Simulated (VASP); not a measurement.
Input of a VASP 6.6.1 run:

INCAR

```
SYSTEM = BaTl
PREC = Accurate
ENCUT = 500
EDIFF = 1E-6
ISMEAR = 0
SIGMA = 0.1
LREAL = .False.
LASPH = .True.
NELM = 120
ALGO = Normal
ISIF = 2
LWAVE = .False.
LCHARG = .False.
GGA = PE
NBANDS = 18
GGA_COMPAT = .False.
```

The input KPOINTS:

```
regular mesh
0
Gamma
  6 6 6
  0 0 0
```

Contents of POSCAR:

```
BaTl
1.0
    0.0000000000      3.6325647379      3.6325647379
    3.6325647379      0.0000000000      3.6325647379
    3.6325647379      3.6325647379      0.0000000000
Ba Tl
1 1
Direct
    0.5000000000      0.5000000000      0.5000000000
    0.0000000000      0.0000000000      0.0000000000
```

Potentials or basis: VASP PAW PBE potentials, release 64 (Ba_sv, Tl_d).

The run is started by

```console
$ cat potpaw_PBE.64/Ba_sv/POTCAR potpaw_PBE.64/Tl_d/POTCAR > POTCAR
$ mpirun -np 1 vasp_std > vasp.out
```

Problem. What does it give for the pressure?

Solution. 0.0 GPa.

Problem. Predict the band gap on the k mesh.

Solution. Zero (an odd number of electrons rules out a gap without spin polarisation).

Caveat: spin-orbit coupling is left out, which moves the levels of the heavy elements.

Timing: the PBE single point behind this (2 atoms in its input) needed 22 s (wall time) on one MPI rank of Intel Xeon 8481C. The host was shared with other jobs, which can slow a run.
